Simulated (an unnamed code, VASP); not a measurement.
**Two plane-wave programs on CdSe**

POSCAR

```
CdSe
1.0
    4.3407184386      0.0000000000      0.0000000000
   -2.1703592193      3.7591724385      0.0000000000
    0.0000000000      0.0000000000      7.0766648688
Cd Se
2 2
Direct
    0.3333333333      0.6666666667      0.0045236758
    0.6666666667      0.3333333333      0.5045236758
    0.3333333333      0.6666666667      0.3804763242
    0.6666666667      0.3333333333      0.8804763242
```

File INCAR.step1:

```
ALGO = Normal
EDIFF = 1E-4
ENCUT = 520
GGA = PE
ISMEAR = 0
LASPH = True
LCHARG = False
LREAL = False
LWAVE = True
NBANDS = 26
NELM = 60
PREC = Accurate
SIGMA = 0.01
```

INCAR.step2

```
ALGO = Normal
EDIFF = 1E-7
ENCUT = 520
ISIF = 2
ISMEAR = 0
ISTART = 1
LASPH = True
LCHARG = False
LMIXTAU = True
LREAL = False
LWAVE = False
METAGGA = R2SCAN
NBANDS = 26
NELM = 60
PREC = Accurate
SIGMA = 0.01
```

Contents of KPOINTS:

```
k-points
0
Gamma
  12 12 4
```

Input for the unnamed code:

```yaml
crystal:
  lattice:
    - [4.3407184386, 0.0, 0.0]
    - [-2.1703592193, 3.7591724385, 0.0]
    - [0.0, 0.0, 7.0766648688]
  atoms:
    - { symbol: Cd, position: [0.3333333333, 0.6666666667, 0.0045236758] }
    - { symbol: Cd, position: [0.6666666667, 0.3333333333, 0.5045236758] }
    - { symbol: Se, position: [0.3333333333, 0.6666666667, 0.3804763242] }
    - { symbol: Se, position: [0.6666666667, 0.3333333333, 0.8804763242] }
kpoints:
  mp_grid: { grid: [12, 12, 4] }
  band_path:
    path:
      - [0.0, 0.0, 0.0]
      - [0.5, 0.0, 0.0]
      - [0.3333333333, 0.3333333333, 0.0]
      - [0.0, 0.0, 0.5]
      - [0.5, 0.0, 0.5]
      - [0.3333333333, 0.3333333333, 0.5]
    npoints: 1
hamiltonian:
  xc: r2scan
scf:
  occupations: { method: fixed }
  n_extra_bands: 5
output:
  forces: true
  stress: true
  eigenvalues: true
```

Alike in both runs: task single point; functional r2SCAN; k mesh 12 × 12 × 4; no spin polarisation.

|  | VASP | unnamed code |
| --- | --- | --- |
| version | VASP 6.6.1 | unnamed code |
| potentials or method | VASP PAW PBE potentials, release 64 (Cd, Se) | plane waves, PAW |
| plane-wave cutoff (eV) | 520 | 500 |
| occupations | gaussian, width 0.01 eV | fixed |
| valence electrons in the cell | 36 | 72 |

The unnamed code gave:

- gap on the k mesh at the Fermi level (eV): 1.11
- pressure (GPa): 0.0

Question: Estimate VASP's values.

Answer: gap on the k mesh at the Fermi level (eV): 1.09; pressure (GPa): 0.2.

VASP's potentials were made for PBE, not for r2SCAN. VASP's potentials hold 36 valence electrons a cell and the unnamed code's 72, so a difference there can come from the potentials and not from the codes.

Cost of the runs:

|  | unnamed code | VASP |
| --- | --- | --- |
| wall time | 14 s | not given |
| run on | 4 threads | 1 core |
| processor | Arm Neoverse V2 | Intel Xeon Platinum 8488C (Sapphire Rapids) |
| launch command | `dft run input.yaml --threads 4 --pin off --max-ram 4608MiB --backend cpu --events-out ev --progress --plain --runs-dir out` | `mpirun -np 1 vasp_std > vasp.out` |

Each time is that of a single run on a host shared with other jobs, which can slow it. A run may also have computed things that aren't shown. The unnamed code was a development build. These times show the scale of the cost.
